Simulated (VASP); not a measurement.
# Si6Ge (P-6m2) in VASP: relaxation of cell and atoms with PBE

Aim: the relaxation of cell and atoms of Si6Ge with PBE.

All numbers are computed with VASP 6.6.1; they aren't measurements. Logs are shortened: lines on timing, memory, paths and dates and some standing lists are left out, and cuts for length are marked.

## Step 1: The cell of the first run

The structure is hexagonal, space group P-6m2 (No. 187). The conventional cell has a = 4.815 Å, b = 4.815 Å, c = 5.409 Å, α = 90.00°, β = 90.00°, γ = 120.00°. Si (site symmetry m) has 3 Si at 1.87 to 2.02 Å within 2.5 Å. Within 3.9 Å of Ge (site symmetry -6m2) lie 12 Si at 3.00 Å.

The cell was generated, and may not be a known phase.

## Step 2: Relaxation of cell and atoms, PBE

Input file INCAR:

```
  PREC = Accurate
  ENCUT = 500
  EDIFF = 1E-7
  ISMEAR = 0
  SIGMA = 0.2
  LREAL = F
  LASPH = T
  NELM = 120
  ALGO = Normal
  ISIF = 3
  LWAVE = F
  LCHARG = F
  GGA = PE
  IBRION = 2
  NSW = 36
  EDIFFG = -0.08
  GGA_COMPAT = F
  NELMIN = 4
```

Input file KPOINTS:

```
regular mesh
0
Gamma
  4 4 3
```

Input file POSCAR:

```
Si6Ge
1.0
    4.8152894800      0.0000000000      0.0000000000
   -2.4076447400      4.1701630200      0.0000000000
    0.0000000000      0.0000000000      5.4091977300
Si Ge
6 1
Direct
    0.1936030500      0.8063969500      0.1724822600
    0.1936030500      0.3872061000      0.1724822600
    0.6127939000      0.8063969500      0.1724822600
    0.1936030500      0.8063969500      0.8275177400
    0.1936030500      0.3872061000      0.8275177400
    0.6127939000      0.8063969500      0.8275177400
    0.6666666700      0.3333333300      0.5000000000
```

Potentials or basis: VASP PAW PBE potentials, release 64 (Si, Ge_d).

Launch:

```
cat potpaw_PBE.64/Si/POTCAR potpaw_PBE.64/Ge_d/POTCAR > POTCAR
mpirun -np 1 vasp_std > vasp.out
```

OUTCAR:

```text
PREC = Accurate
   ENCUT = 500
   EDIFF = 1E-7
   ISMEAR = 0
   LREAL = F
   LASPH = T
   NELM = 120
   ISIF = 3
   GGA = PE
   IBRION = 2
   NSW = 36
   EDIFFG = -0.08
   NELMIN = 4

 ion  position               nearest neighbor table
   1  0.194  0.806  0.172-   4 1.87   3 2.02   2 2.02   6 2.75   5 2.75   3 2.80   2 2.80   7 3.00
                             7 3.00
   2  0.194  0.387  0.172-   5 1.87   3 2.02   1 2.02   4 2.75   6 2.75   1 2.80   3 2.80   7 3.00
                             7 3.00
   3  0.613  0.806  0.172-   6 1.87   1 2.02   2 2.02   4 2.75   5 2.75   1 2.80   2 2.80   7 3.00
                             7 3.00
   4  0.194  0.806  0.828-   1 1.87   6 2.02   5 2.02   3 2.75   2 2.75   6 2.80   5 2.80   7 3.00
                             7 3.00
   5  0.194  0.387  0.828-   2 1.87   4 2.02   6 2.02   1 2.75   3 2.75   4 2.80   6 2.80   7 3.00
                             7 3.00
   6  0.613  0.806  0.828-   3 1.87   4 2.02   5 2.02   1 2.75   2 2.75   4 2.80   5 2.80   7 3.00
                             7 3.00
   7  0.667  0.333  0.500-   2 3.00   5 3.00   3 3.00   6 3.00   4 3.00   1 3.00   4 3.00   1 3.00
                             2 3.00   5 3.00   3 3.00   6 3.00

  LATTYP: Found a hexagonal cell.
 ALAT       =     4.8152894800
 C/A-ratio  =     1.1233380158

  Lattice vectors:

 A1 = (   4.8152894800,   0.0000000000,   0.0000000000)
 A2 = (  -2.4076447400,   4.1701630200,   0.0000000000)
 A3 = (   0.0000000000,   0.0000000000,   5.4091977300)

Analysis of symmetry for initial positions (statically):
=====================================================================
 Subroutine PRICEL returns:
 Original cell was already a primitive cell.

 Routine SETGRP: Setting up the symmetry group for a
 hexagonal supercell.

 Subroutine GETGRP returns: Found 12 space group operations
 (whereof 12 operations were pure point group operations)
 out of a pool of 24 trial point group operations.

The static configuration has the point symmetry D_3h.

Analysis of symmetry for dynamics (positions and initial velocities):
=====================================================================
 Subroutine PRICEL returns:
 Original cell was already a primitive cell.

 Routine SETGRP: Setting up the symmetry group for a
 hexagonal supercell.

 Subroutine GETGRP returns: Found 12 space group operations
 (whereof 12 operations were pure point group operations)
 out of a pool of 24 trial point group operations.

The dynamic configuration has the point symmetry D_3h.

 Subroutine INISYM returns: Found 12 space group operations
 (whereof 12 operations are pure point group operations),
 and found     1 'primitive' translations

----------------------------------------------------------------------------------------

                                     Primitive cell

  volume of cell :     108.6196

  direct lattice vectors                    reciprocal lattice vectors
     4.815289480  0.000000000  0.000000000     0.207671835  0.119899389  0.000000000
    -2.407644740  4.170163020  0.000000000     0.000000000  0.239798779  0.000000000
     0.000000000  0.000000000  5.409197730     0.000000000  0.000000000  0.184870299

  length of vectors
     4.815289480  4.815289483  5.409197730     0.239798779  0.239798779  0.184870299

  position of ions in fractional coordinates (direct lattice)
     0.193603050  0.806396950  0.172482260
     0.193603050  0.387206100  0.172482260
     0.612793900  0.806396950  0.172482260
     0.193603050  0.806396950  0.827517740
     0.193603050  0.387206100  0.827517740
     0.612793900  0.806396950  0.827517740
     0.666666670  0.333333330  0.500000000

  ion indices of the primitive-cell ions
   primitive index   ion index
                 1           1
                 2           2
                 3           3
                 4           4
                 5           5
                 6           6
                 7           7

----------------------------------------------------------------------------------------

 KPOINTS: regular mesh

Automatic generation of k-mesh.
 Grid dimensions read from file:
 generate k-points for:    4    4    3

 Generating k-lattice:

  Cartesian coordinates                     Fractional coordinates (reciprocal lattice)
     0.051917959  0.029974847  0.000000000     0.250000000  0.000000000  0.000000000
     0.000000000  0.059949695  0.000000000     0.000000000  0.250000000  0.000000000
     0.000000000  0.000000000  0.061623433     0.000000000  0.000000000  0.333333333

  Length of vectors
     0.059949695  0.059949695  0.061623433

  Shift w.r.t. Gamma in fractional coordinates (k-lattice)
     0.000000000  0.000000000  0.000000000

 Subroutine IBZKPT returns following result:
 ===========================================

 Found      8 irreducible k-points:

 Following reciprocal coordinates:
            Coordinates               Weight
  0.000000  0.000000  0.000000      1.000000
  0.250000  0.000000  0.000000      6.000000
  0.500000  0.000000  0.000000      3.000000
  0.250000  0.250000  0.000000      6.000000
  0.000000  0.000000  0.333333      2.000000
  0.250000  0.000000  0.333333     12.000000
  0.500000  0.000000  0.333333      6.000000
  0.250000  0.250000  0.333333     12.000000
   k-points           NKPTS =      8   k-points in BZ     NKDIM =      8   number of bands    NBANDS=     23
   number of dos      NEDOS =    301   number of ions     NIONS =      7
   total plane-waves  NPLWV =  51840
   dimension x,y,z NGX =    36 NGY =   36 NGZ =   40
   dimension x,y,z NGXF=    72 NGYF=   72 NGZF=   80
   ions per type =               6   1
   NGX,Y,Z   is equivalent  to a cutoff of  12.43, 12.43, 12.29 a.u.
   NGXF,Y,Z  is equivalent  to a cutoff of  24.86, 24.86, 24.59 a.u.
 SYSTEM =  unknown system
   PREC   = accura    normal or accurate (medium, high low for compatibility)
   ISTART =      0    job   : 0-new  1-cont  2-samecut
   ICHARG =      2    charge: 1-file 2-atom 10-const
   ISPIN  =      1    spin polarized calculation?
   LNONCOLLINEAR =      F non collinear calculations
   LSORBIT =      F    spin-orbit coupling
   LASPH  =      T    aspherical Exc in radial PAW
   ENCUT  =  500.0 eV  36.75 Ry    6.06 a.u.   8.78  8.78  9.86*2*pi/ulx,y,z
   NELM   =    120;   NELMIN=  4; NELMDL= -5     # of ELM steps
   EDIFF  = 0.1E-06   stopping-criterion for ELM
   LREAL  =      F    real-space projection
   EDIFFG = -.8E-01   stopping-criterion for IOM
   NSW    =     36    number of steps for IOM
   IBRION =      2    ionic relax: 0-MD 1-quasi-New 2-CG
   NFREE  =      1    steps in history (QN), initial steepest desc. (CG)
   ISIF   =      3    stress and relaxation
   ISYM   =      2    0-nonsym 1-usesym 2-fastsym
   POTIM  = 0.5000    time-step for ionic-motion
   TEBEG  =    0.0;   TEEND  =   0.0 temperature during run
   PSTRESS=    0.0 pullay stress
   NELECT =      38.0000    total number of electrons
   NUPDOWN=      -1.0000    fix difference up-down
   EMIN   =  10.00;   EMAX   =-10.00  energy-range for DOS
   EFERMI =   0.00;   METHOD = LEGACY
   ISMEAR =     0;   SIGMA  =   0.20  broadening in eV -4-tet -1-fermi 0-gaus
   EFERMI_NEDOS =   21; number of points for ismear=-14 and -15
   IALGO  =     38    algorithm
   IMIX   =      4    mixing-type and parameters
     AMIX     =   0.40;   BMIX     =  1.00
     AMIX_MAG =   1.60;   BMIX_MAG =  1.00
  volume/ion in A,a.u.               =      15.52       104.71
  Fermi-wavevector in a.u.,A,eV,Ry     =   1.153542  2.179878 18.104705  1.330658
  Thomas-Fermi vector in A             =   2.290185
   LORBIT       =      0    0 simple, 1 ext, 2 COOP (PROOUT), +10 PAW based schemes
   GGA     = PE    functional components
   LHFCALC =     F    Hartree Fock is set to
   AEXX    =    0.0000 exact exchange contribution
   IVDW    =     0    specifies the selected vdW correction
   LEPSILON=     F    determine dielectric tensor
   LRPA    =     F    only Hartree local field effects (RPA)
 conjugate gradient relaxation of ions
 non-spin polarized calculation
 Gauss-broadening in eV      SIGMA  =   0.20
  energy-cutoff  :      500.00
  volume of cell :      108.62
 maximum number of plane-waves:      2770
 NGX is ok and might be reduce to    36

--------------------------------------- Ionic step        1  -------------------------------------------

 number of electron      38.0000000 magnetization

 Free energy of the ion-electron system (eV)
  ---------------------------------------------------
  ext. energy  EPLUGINS =         0.00000000
  ---------------------------------------------------
  free energy    TOTEN  =       -21.09623760 eV

  energy without entropy =      -21.04842797  energy(sigma->0) =      -21.07233279

------------------------ aborting loop because EDIFF is reached ----------------------------------------

  FORCE on cell =-STRESS in cart. coord.  units (eV):
  Direction    XX          YY          ZZ          XY          YZ          ZX
  --------------------------------------------------------------------------------------
  -------------------------------------------------------------------------------------
  Total       33.4364339     33.4364339     59.7375804      0.0000000     -0.0000000      0.0000000
  in kB      493.1990640    493.1990649    881.1501513      0.0000000     -0.0000000      0.0000000
  external PRESSURE =     622.5160934 kB  Pullay stress =       0.0000000 kB
[... 104 lines left out ...]
  FREE ENERGIE OF THE ION-ELECTRON SYSTEM (eV)
  ---------------------------------------------------
  free  energy   TOTEN  =       -27.8438320904 eV

  energy  without entropy=      -27.7848220061  energy(sigma->0) =      -27.81432705

 E-fermi :   2.5067     XC(G=0):  -8.1920

 val. band max:        2.3681109118   @ k =   0.2500   0.2500   0.3333
 cond. band min:       2.6541491718   @ k =   0.0000   0.0000   0.0000
 fundamental gap:      0.2860382600
 Fermi energy:         2.5067001021

 k-point     1 :       0.0000    0.0000    0.0000
  band No.  band energies     occupation
      1     -22.3830      2.00000
      2     -22.3806      2.00000
      3     -22.3806      2.00000
      4     -22.3702      2.00000
      5     -22.3702      2.00000
      6      -7.7686      2.00000
[... 197 lines left out ...]
     22       3.5984      0.00000
     23       4.0036      0.00000

 E-fermi :   6.4417     XC(G=0):  -9.9368

 val. band max:        6.3462852123   @ k =   0.2500   0.2500   0.0000
 cond. band min:       6.4944634905   @ k =   0.0000   0.0000   0.0000
 fundamental gap:      0.1481782782
 Fermi energy:         6.4416532082

 k-point     1 :       0.0000    0.0000    0.0000
  band No.  band energies     occupation
      1     -18.4053      2.00000
      2     -18.4053      2.00000
      3     -18.4049      2.00000
      4     -18.3962      2.00000
      5     -18.3962      2.00000
      6      -6.1050      2.00000
[... 197 lines left out ...]
     22       7.8225      0.00000
     23       8.4618      0.00000

[... ionic steps 4 to 27 ...]

--------------------------------------- Ionic step       28  -------------------------------------------

 number of electron      37.9999984 magnetization

------------------------ aborting loop because EDIFF is reached ----------------------------------------
[... 77 lines left out ...]
--------------------------------------- Ionic step       30  -------------------------------------------

 number of electron      37.9999984 magnetization

 Free energy of the ion-electron system (eV)
  ---------------------------------------------------
  ext. energy  EPLUGINS =         0.00000000
  ---------------------------------------------------
  free energy    TOTEN  =       -34.56951334 eV

  energy without entropy =      -34.52209261  energy(sigma->0) =      -34.54580298

 E-fermi :   8.1609     XC(G=0): -10.6642

 val. band max:        8.1074687138   @ k =   0.2500   0.2500   0.0000
 cond. band min:       8.2679218038   @ k =   0.2500   0.2500   0.3333
 fundamental gap:      0.1604530900
 Fermi energy:         8.1609129712

 k-point     1 :       0.0000    0.0000    0.0000
  band No.  band energies     occupation
      1     -16.6895      2.00000
      2     -16.6895      2.00000
      3     -16.6849      2.00000
      4     -16.6849      2.00000
      5     -16.6798      2.00000
      6      -5.4426      2.00000
[... 231 lines left out ...]
  FREE ENERGIE OF THE ION-ELECTRON SYSTEM (eV)
  ---------------------------------------------------
  free  energy   TOTEN  =       -34.5695133450 eV

  energy  without entropy=      -34.5220926060  energy(sigma->0) =      -34.54580298

 reached required accuracy - stopping structural energy minimisation
```

Wall time 10 min (1 thread of Intel Xeon 8481C, shared host); peak memory 0.23 GiB.

What came out:

```
Free energy                           : -34.5695 eV
Relaxed volume                        : 16.53 Å³/atom
Relaxed cell                          : a = 5.202 Å, b = 5.202 Å, c = 4.937 Å, α = 90.00°, β = 90.00°, γ = 120.00°
Space group after relaxing (to 0.1 Å) : P6/mmm (No. 191)
Pressure after relaxing               : 0.2 GPa
Largest force after relaxing          : 0.064 eV/Å
Band gap on the k mesh                : zero (bands 19 and 20 overlap by 0.95 eV)
```

Forces in eV/Å, atoms in the order of the input:
```
Si   0.048 -0.028 -0.031
Si   0.000  0.056 -0.031
Si  -0.048 -0.028 -0.031
Si   0.048 -0.028  0.031
Si   0.000  0.056  0.031
Si  -0.048 -0.028  0.031
Ge   0.000  0.000  0.000
```

Stress tensor (GPa, compression positive):
```
 0.59  0.00  0.00
 0.00  0.59  0.00
 0.00  0.00 -0.67
```

Final structure:
```xyz
7
Lattice="5.2018 0.0000 0.0000 -2.6009 4.5049 0.0000 0.0000 0.0000 4.9371" Properties=species:S:1:pos:R:3 pbc="T T T"
Si   -1.3051    3.7568    1.2360
Si    0.0000    1.4963    1.2360
Si    1.3051    3.7568    1.2360
Si   -1.3051    3.7568    3.7011
Si    0.0000    1.4963    3.7011
Si    1.3051    3.7568    3.7011
Ge    2.6009    1.5016    2.4686
```

Levels at points of the mesh, in eV from the Fermi level:
```
           k point  band 15  band 16  band 17  band 18  band 19  band 20  band 21  band 22  band 23
(0.00, 0.00, 0.00)    -2.86    -2.03    -2.03    -1.21    -1.21    -0.53    -0.53     0.65     1.71
(0.50, 0.00, 0.00)    -2.58    -2.54    -2.37    -1.20    -0.90    -0.84     0.95     2.31     2.99
```

Caveat: the k points lie up to 0.42 Å⁻¹ apart in the final cell, too coarse for converged energies and pressures of a metal; the relaxation stopped at a loose force limit of 0.08 eV/Å, so its end isn't a converged minimum.

The gap in the log of VASP goes by the Fermi energy; the results here count the filled bands.